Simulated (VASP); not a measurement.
# TiO2 (P4_2/mnm) in VASP: further runs

Runs on TiO2. Level: PBE. Tasks: single point, relaxation of cell and atoms.

Everything below comes from runs of VASP 6.6.1. Logs are shortened: lines on timing, memory, paths and dates and some standing lists are left out, and cuts for length are marked.

**1. The cell of the first run**

It takes space group P4_2/mnm (No. 136, tetragonal). The conventional cell has a = 4.643 Å, b = 4.643 Å, c = 2.964 Å, α = 90.00°, β = 90.00°, γ = 90.00°. Within 2.6 Å of Ti (site symmetry mmm) lie 6 O at 1.96 to 2.00 Å. Within 2.6 Å of O (site symmetry m2m) lie 3 Ti at 1.96 to 2.00 Å and 1 O at 2.56 Å.

**2. Single point, PBE**

INCAR

```
SYSTEM = TiO2
ALGO     = Normal         ! electronic algorithm
EDIFF    = 1E-6           ! SCF threshold, eV
ENCUT    = 600            ! plane-wave cutoff, eV
GGA      = PE             ! functional
GGA_COMPAT= .FALSE.      
ISIF     = 2              ! what is computed and relaxed
ISMEAR   = 0              ! smearing method
LASPH    = .TRUE.         ! aspherical terms in the spheres
LCHARG   = .FALSE.        ! write CHGCAR
LREAL    = .FALSE.        ! projectors in reciprocal space
LWAVE    = .FALSE.        ! write WAVECAR
NBANDS   = 33             ! bands
NELM     = 120            ! most SCF steps
PREC     = Accurate       ! precision mode
SIGMA    = 0.01           ! smearing width, eV
```

KPOINTS

```
k-points
0
G
  6 6 12
  0 0 0
```

POSCAR

```
TiO2
1.0
    4.6434348968      0.0000000000      0.0000000000
    0.0000000000      4.6434348968      0.0000000000
    0.0000000000      0.0000000000      2.9638048372
Ti O
2 4
Direct
    0.0000000000      0.0000000000      0.0000000000
    0.5000000000      0.5000000000      0.5000000000
    0.3051249549      0.3051249549      0.0000000000
    0.1948750451      0.8051249549      0.5000000000
    0.6948750451      0.6948750451      0.0000000000
    0.8051249549      0.1948750451      0.5000000000
```

Potentials or basis: VASP PAW PBE potentials, release 64 (Ti_sv, O).

On the command line:

```bash
cat potpaw_PBE.64/Ti_sv/POTCAR potpaw_PBE.64/O/POTCAR > POTCAR
mpirun -np 1 vasp_std > vasp.out
```

OUTCAR:

```text
SYSTEM = TiO2
   EDIFF = 1E-6
   ENCUT = 600
   GGA = PE
   ISIF = 2
   ISMEAR = 0
   LASPH = .TRUE.
   LREAL = .FALSE.
   NELM = 120
   PREC = Accurate

 ion  position               nearest neighbor table
   1  0.000  0.000  0.000-   4 1.96   6 1.96   4 1.96   6 1.96   5 2.00   3 2.00
   2  0.500  0.500  0.500-   3 1.96   5 1.96   3 1.96   5 1.96   4 2.00   6 2.00
   3  0.305  0.305  0.000-   2 1.96   2 1.96   1 2.00
   4  0.195  0.805  0.500-   1 1.96   1 1.96   2 2.00
   5  0.695  0.695  0.000-   2 1.96   2 1.96   1 2.00
   6  0.805  0.195  0.500-   1 1.96   1 1.96   2 2.00

  LATTYP: Found a simple tetragonal cell.
 ALAT       =     4.6434348968
 C/A-ratio  =     0.6382785380

  Lattice vectors:

 A1 = (   4.6434348968,   0.0000000000,   0.0000000000)
 A2 = (   0.0000000000,   4.6434348968,   0.0000000000)
 A3 = (   0.0000000000,   0.0000000000,   2.9638048372)

Analysis of symmetry for initial positions (statically):
=====================================================================
 Subroutine PRICEL returns:
 Original cell was already a primitive cell.

 Routine SETGRP: Setting up the symmetry group for a
 simple tetragonal supercell.

 Subroutine GETGRP returns: Found 16 space group operations
 (whereof  8 operations were pure point group operations)
 out of a pool of 16 trial point group operations.

The static configuration has the point symmetry D_2h.
 The point group associated with its full space group is D_4h.

Analysis of symmetry for dynamics (positions and initial velocities):
=====================================================================
 Subroutine PRICEL returns:
 Original cell was already a primitive cell.

 Routine SETGRP: Setting up the symmetry group for a
 simple tetragonal supercell.

 Subroutine GETGRP returns: Found 16 space group operations
 (whereof  8 operations were pure point group operations)
 out of a pool of 16 trial point group operations.

The dynamic configuration has the point symmetry D_2h.
 The point group associated with its full space group is D_4h.

 Subroutine INISYM returns: Found 16 space group operations
 (whereof  8 operations are pure point group operations),
 and found     1 'primitive' translations

----------------------------------------------------------------------------------------

                                     Primitive cell
[... 95 lines left out ...]
   LSORBIT =      F    spin-orbit coupling
   LASPH  =      T    aspherical Exc in radial PAW
   ENCUT  =  600.0 eV  44.10 Ry    6.64 a.u.   9.27  9.27  5.92*2*pi/ulx,y,z
   NELM   =    120;   NELMIN=  2; NELMDL= -5     # of ELM steps
   EDIFF  = 0.1E-05   stopping-criterion for ELM
   LREAL  =      F    real-space projection
   EDIFFG = 0.1E-04   stopping-criterion for IOM
   NSW    =      0    number of steps for IOM
   IBRION =     -1    ionic relax: 0-MD 1-quasi-New 2-CG
   NFREE  =      0    steps in history (QN), initial steepest desc. (CG)
   ISIF   =      2    stress and relaxation
   ISYM   =      2    0-nonsym 1-usesym 2-fastsym
   POTIM  = 0.5000    time-step for ionic-motion
   TEBEG  =    0.0;   TEEND  =   0.0 temperature during run
   PSTRESS=    0.0 pullay stress
   NELECT =      48.0000    total number of electrons
   NUPDOWN=      -1.0000    fix difference up-down
   EMIN   =  10.00;   EMAX   =-10.00  energy-range for DOS
   EFERMI =   0.00;   METHOD = LEGACY
   ISMEAR =     0;   SIGMA  =   0.01  broadening in eV -4-tet -1-fermi 0-gaus
   EFERMI_NEDOS =   21; number of points for ismear=-14 and -15
   IALGO  =     38    algorithm
   IMIX   =      4    mixing-type and parameters
     AMIX     =   0.40;   BMIX     =  1.00
     AMIX_MAG =   1.60;   BMIX_MAG =  1.00
  volume/ion in A,a.u.               =      10.65        71.87
  Fermi-wavevector in a.u.,A,eV,Ry     =   1.488147  2.812190 30.131206  2.214581
  Thomas-Fermi vector in A             =   2.601218
   LORBIT       =      0    0 simple, 1 ext, 2 COOP (PROOUT), +10 PAW based schemes
   GGA     = PE    functional components
   LHFCALC =     F    Hartree Fock is set to
   AEXX    =    0.0000 exact exchange contribution
   IVDW    =     0    specifies the selected vdW correction
   LEPSILON=     F    determine dielectric tensor
   LRPA    =     F    only Hartree local field effects (RPA)
 non-spin polarized calculation
 Gauss-broadening in eV      SIGMA  =   0.01
  energy-cutoff  :      600.00
  volume of cell :       63.90
 maximum number of plane-waves:      2156
 NGX is ok and might be reduce to    40

 number of electron      47.9999980 magnetization

 Free energy of the ion-electron system (eV)
  ---------------------------------------------------
  ext. energy  EPLUGINS =         0.00000000
  ---------------------------------------------------
  free energy    TOTEN  =       -53.68459859 eV

  energy without entropy =      -53.68459859  energy(sigma->0) =      -53.68459859

 E-fermi :   4.6946     XC(G=0): -11.2844

 val. band max:        4.5745172669   @ k =   0.0000   0.0000   0.0000
 cond. band min:       6.4102938011   @ k =   0.0000   0.0000   0.0000
 fundamental gap:      1.8357765342
 Fermi energy:         4.6945777901

 k-point     1 :       0.0000    0.0000    0.0000
  band No.  band energies     occupation
      1     -52.3840      2.00000
      2     -52.3692      2.00000
      3     -28.6711      2.00000
      4     -28.6711      2.00000
      5     -28.5212      2.00000
      6     -28.5212      2.00000
[... 853 lines left out ...]
     32       9.9145      0.00000
     33      10.8464      0.00000

 [... further k-points ...]
[... 5 lines left out ...]
  --------------------------------------------------------------------------------------
  -------------------------------------------------------------------------------------
  Total        0.1239227      0.1239227      0.2495173      0.0000000      0.0000000      0.0000000
  in kB        3.1069430      3.1069430      6.2558010      0.0000000      0.0000000      0.0000000
  external PRESSURE =       4.1565624 kB  Pullay stress =       0.0000000 kB

 VOLUME and BASIS-vectors are now :
 -----------------------------------------------------------------------------
  energy-cutoff  :      600.00
  volume of cell :       63.90
      direct lattice vectors                 reciprocal lattice vectors
     4.643434897  0.000000000  0.000000000     0.215357816  0.000000000  0.000000000
     0.000000000  4.643434897  0.000000000     0.000000000  0.215357816  0.000000000
     0.000000000  0.000000000  2.963804837     0.000000000  0.000000000  0.337404133

 POSITION                                       TOTAL-FORCE (eV/Angst)
 -----------------------------------------------------------------------------------
      0.00000      0.00000      0.00000         0.000000      0.000000     -0.000000
      2.32172      2.32172      1.48190         0.000000      0.000000     -0.000000
      1.41683      1.41683      0.00000        -0.018608     -0.018608      0.000000
      0.90489      3.73855      1.48190         0.018608     -0.018608      0.000000
      3.22661      3.22661      0.00000         0.018608      0.018608     -0.000000
      3.73855      0.90489      1.48190        -0.018608      0.018608     -0.000000
 -----------------------------------------------------------------------------------
    total drift:                               -0.000000      0.000000     -0.000000

  FREE ENERGIE OF THE ION-ELECTRON SYSTEM (eV)
  ---------------------------------------------------
  free  energy   TOTEN  =       -53.6845985872 eV

  energy  without entropy=      -53.6845985872  energy(sigma->0) =      -53.68459859
```

OSZICAR:

```text
N       E                     dE             d eps       ncg     rms          rms(c)
DAV:   1     0.689177464860E+03    0.68918E+03   -0.26262E+04  4620   0.189E+03
DAV:   2     0.330931631433E+02   -0.65608E+03   -0.60610E+03  4963   0.538E+02
DAV:   3    -0.662244357206E+02   -0.99318E+02   -0.97227E+02  6247   0.197E+02
DAV:   4    -0.711295545216E+02   -0.49051E+01   -0.48926E+01  6767   0.424E+01
DAV:   5    -0.713202042771E+02   -0.19065E+00   -0.19062E+00  6174   0.672E+00    0.308E+01
DAV:   6    -0.541598554651E+02    0.17160E+02   -0.76607E+01  6056   0.878E+01    0.116E+01
DAV:   7    -0.540245718075E+02    0.13528E+00   -0.13941E+01  5747   0.339E+01    0.906E+00
DAV:   8    -0.539076090561E+02    0.11696E+00   -0.49925E-01  5785   0.514E+00    0.747E+00
DAV:   9    -0.539071373812E+02    0.47167E-03   -0.17077E+00  5926   0.150E+01    0.423E+00
DAV:  10    -0.536911154916E+02    0.21602E+00   -0.87417E-01  5857   0.895E+00    0.770E-01
DAV:  11    -0.536862336005E+02    0.48819E-02   -0.35601E-02  5181   0.151E+00    0.492E-01
DAV:  12    -0.536855023301E+02    0.73127E-03   -0.69312E-03  5380   0.849E-01    0.244E-01
DAV:  13    -0.536846407032E+02    0.86163E-03   -0.19315E-03  6364   0.376E-01    0.675E-02
DAV:  14    -0.536846494764E+02   -0.87732E-05   -0.10556E-04  5352   0.783E-02    0.594E-02
DAV:  15    -0.536845973551E+02    0.52121E-04   -0.17718E-04  6125   0.120E-01    0.508E-03
DAV:  16    -0.536845987116E+02   -0.13565E-05   -0.13763E-05  5163   0.302E-02    0.660E-03
DAV:  17    -0.536845985872E+02    0.12440E-06   -0.67610E-07  3058   0.943E-03
   1 F= -.53684599E+02 E0= -.53684599E+02  d E =-.326916E-67
```

stdout:

```text
POSCAR found type information on POSCAR TiO
 POSCAR found :  2 types and       6 ions
 scaLAPACK will be used
 LDA part: xc-table for (Slater+PW92), standard interpolation
 POSCAR, INCAR and KPOINTS ok, starting setup
 FFT: planning ... GRIDC
 FFT: planning ... GRID_SOFT
 FFT: planning ... GRID
 WAVECAR not read
 entering main loop
```

It took 4.3 min on 1 thread of Oxide Virtual Turin-like, shared host; peak memory 0.24 GiB.

What came out:

- Free energy: -53.6846 eV
- Pressure: 0.4 GPa
- Largest force: 0.026 eV/Å
- Band gap on the k mesh: 1.84 eV

Forces on the atoms (eV/Å):
```
Ti   0.000  0.000  0.000
Ti   0.000  0.000  0.000
O   -0.019 -0.019  0.000
O    0.019 -0.019  0.000
O    0.019  0.019  0.000
O   -0.019  0.019  0.000
```

Stress tensor (GPa, compression positive):
```
0.31 0.00 0.00
0.00 0.31 0.00
0.00 0.00 0.63
```

Levels at points of the mesh, in eV from the valence-band top:
| k point | band 20 | band 21 | band 22 | band 23 | band 24 | band 25 | band 26 | band 27 | band 28 | band 29 |
| --- | --- | --- | --- | --- | --- | --- | --- | --- | --- | --- |
| (0.00, 0.00, 0.00) | -1.89 | -0.66 | -0.43 | -0.43 | 0.00 | 1.84 | 2.12 | 2.39 | 2.47 | 2.47 |
| (0.50, 0.00, 0.00) | -2.97 | -1.55 | -1.55 | -0.71 | -0.71 | 2.48 | 2.48 | 2.95 | 2.95 | 3.50 |
| (0.50, 0.50, 0.00) | -2.11 | -1.24 | -1.24 | -1.04 | -1.04 | 1.87 | 1.87 | 2.49 | 2.49 | 3.75 |
| (0.00, 0.00, 0.50) | -2.74 | -2.23 | -2.23 | -1.40 | -1.40 | 2.88 | 2.88 | 3.14 | 3.14 | 3.58 |
| (0.50, 0.00, 0.50) | -2.32 | -1.99 | -1.99 | -0.98 | -0.98 | 1.88 | 1.88 | 3.16 | 3.16 | 3.81 |
| (0.50, 0.50, 0.50) | -2.71 | -1.21 | -1.21 | -0.67 | -0.67 | 2.53 | 2.53 | 3.15 | 3.15 | 3.18 |

A k mesh can miss the band edges.

**3. Relaxation of cell and atoms, PBE**

INCAR

```
ALGO = Normal ; EDIFF = 1E-7
EDIFFG = -0.001 ; ENCUT = 600
GGA = PE ; GGA_COMPAT = F
IBRION = 2 ; ISIF = 3
ISMEAR = 0 ; LASPH = T
LCHARG = F ; LREAL = F
LWAVE = F ; NELM = 120
NELMIN = 4 ; NSW = 80
PREC = Accurate ; SIGMA = 0.01
```

KPOINTS

```
k-points
0
Gamma
  6 6 12
```

POSCAR

```
TiO2
1.0
    4.6432751311      0.0000000000      0.0000000000
    0.0000000000      4.6432751311      0.0000000000
    0.0000000000      0.0000000000      2.9638823506
Ti O
2 4
Direct
    0.0000000000      0.0000000000      0.0000000000
    0.5000000000      0.5000000000      0.5000000000
    0.3051282550      0.3051282550      0.0000000000
    0.1948717450      0.8051282550      0.5000000000
    0.6948717450      0.6948717450      0.0000000000
    0.8051282550      0.1948717450      0.5000000000
```

Potentials or basis: VASP PAW PBE potentials, release 64 (Ti_sv, O).

On the command line:

```bash
cat potpaw_PBE.64/Ti_sv/POTCAR potpaw_PBE.64/O/POTCAR > POTCAR
mpirun -np 1 vasp_std > vasp.out
```

Wall time 11 min (1 thread of Oxide Virtual Turin-like, shared host); peak memory 0.25 GiB.

It converged, with:

| Property | Result |
| --- | --- |
| Free energy | -53.6848 eV |
| Relaxed volume | 10.67 Å³/atom |
| Relaxed cell | a = 4.644 Å, b = 4.644 Å, c = 2.967 Å, α = 90.00°, β = 90.00°, γ = 90.00° |
| Space group after relaxing (to 0.1 Å) | P4_2/mnm (No. 136) |
| Energy gained by relaxing | 0.0 meV/atom |
| Ionic steps | 8 |
| Pressure after relaxing | 0.0 GPa |
| Band gap on the k mesh | 1.82 eV |

The path:
```
step  energy change (eV)  largest force (eV/Å)  pressure (GPa)  volume (Å³)
   1              0.0000                0.0268            0.45        63.90
   2              0.0002                0.0200           -0.65        64.18
   3             -0.0002                0.0067           -0.03        64.02
   4             -0.0002                0.0063           -0.04        64.02
   5             -0.0002                0.0015           -0.02        64.01
   6             -0.0002                0.0010           -0.01        64.00
   7             -0.0002                0.0011           -0.01        64.00
   8             -0.0002                0.0002            0.01        64.00
```

Final structure:
```
Ti O
1.0
     4.64440    0.00000    0.00000
     0.00000    4.64440    0.00000
     0.00000    0.00000    2.96690
Ti O
2 4
Direct
  0.00000 0.00000 0.00000
  0.50000 0.50000 0.50000
  0.30498 0.30498 0.00000
  0.19502 0.80498 0.50000
  0.69502 0.69502 0.00000
  0.80498 0.19502 0.50000
```

Levels at points of the mesh, in eV from the valence-band top:
```tsv
k point	band 21	band 22	band 23	band 24	band 25	band 26	band 27	band 28
(0.00, 0.00, 0.00)	-0.67	-0.43	-0.43	0.00	1.82	2.11	2.37	2.45
(0.50, 0.00, 0.00)	-1.56	-1.56	-0.71	-0.71	2.47	2.47	2.93	2.93
(0.50, 0.50, 0.00)	-1.25	-1.25	-1.04	-1.04	1.86	1.86	2.47	2.47
(0.00, 0.00, 0.50)	-2.23	-2.23	-1.40	-1.40	2.87	2.87	3.12	3.12
(0.50, 0.00, 0.50)	-1.99	-1.99	-0.99	-0.99	1.87	1.87	3.14	3.14
(0.50, 0.50, 0.50)	-1.21	-1.21	-0.67	-0.67	2.52	2.52	3.13	3.13
```

A k mesh can miss the band edges.
